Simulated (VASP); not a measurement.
**ZnSn2N2: single point with PBE**

ZnSn2N2:

```
CELL_PARAMETERS angstrom
-2.98229 1.72202 -0.03976
2.98229 5.16606 0.03976
-0.86156 1.72202 -9.35280
ATOMIC_POSITIONS crystal
Zn 0.00000 0.00000 0.00000
Zn 0.50000 0.50000 0.00000
Sn 0.34412 0.11472 0.31173
Sn 0.84412 0.61472 0.31173
Sn 0.15588 0.38528 0.68827
Sn 0.65588 0.88528 0.68827
N 0.40132 0.46727 0.19686
N 0.90132 0.96727 0.19686
N 0.09868 0.03273 0.80314
N 0.59868 0.53273 0.80314
```

```yaml
Program: VASP 6.6.1
Task: single point
Functional: PBE
Potentials_or_basis: VASP PAW PBE potentials, release 64 (Zn, Sn_d, N)
Cutoff: 600 eV
k_mesh: 4 × 2 × 2
Occupations: gaussian, width 0.1 eV
Spin: no spin polarisation
Dipole_correction: no
Further_INCAR_settings: ALGO = Normal; EDIFF = 1e-06; NBANDS = 61
```

| Quantity | Value |
| --- | --- |
| Pressure | 0.2 GPa |
| Largest force | 0.082 eV/Å |
| Band gap on the k mesh | 0.60 eV |

Forces in eV/Å, atoms in the order of the input:
```
Zn   0.000  0.000  0.000
Zn   0.000  0.000  0.000
Sn   0.007  0.008 -0.009
Sn   0.007  0.008 -0.009
Sn  -0.007 -0.008  0.009
Sn  -0.007 -0.008  0.009
N    0.002 -0.004 -0.081
N    0.002 -0.004 -0.081
N   -0.002  0.004  0.081
N   -0.002  0.004  0.081
```

Stress tensor (GPa, compression positive):
```
-0.22  0.16 -0.03
 0.16 -0.06 -0.07
-0.03 -0.07  0.99
```

Levels at points of the mesh, in eV from the valence-band top:
```
           k point  band 47  band 48  band 49  band 50  band 51  band 52  band 53  band 54
(0.00, 0.00, 0.00)    -1.39    -1.39    -1.37    -0.90     0.90     1.39     1.58     2.21
(0.50, 0.00, 0.00)    -1.33    -1.33    -0.28    -0.28     1.76     1.76     2.18     2.18
(0.00, 0.50, 0.00)    -1.91    -1.91    -0.11    -0.11     1.70     1.70     3.17     3.17
(0.50, 0.50, 0.00)    -1.65    -1.49    -1.36    -0.56     0.60     1.18     1.39     1.58
(0.00, 0.00, 0.50)    -1.65    -1.39    -1.38    -0.56     0.60     1.18     1.34     2.84
(0.50, 0.00, 0.50)    -1.33    -1.33    -0.28    -0.28     1.76     1.76     2.18     2.18
(0.00, 0.50, 0.50)    -1.80    -1.80    -0.81    -0.81     1.71     1.71     3.14     3.14
(0.50, 0.50, 0.50)    -1.64    -1.48    -1.37    -0.57     0.60     1.18     1.39     1.58
```

It took 3.9 min on 1 thread of Intel Xeon 8259CL, on a shared host, peak memory 0.41 GiB.

Caveat: the k points lie up to 0.53 Å⁻¹ apart; semilocal functionals underestimate gaps, and a narrow one can read as zero; spin-orbit coupling is left out, which moves the levels of the heavy elements. A k mesh can miss the band edges.
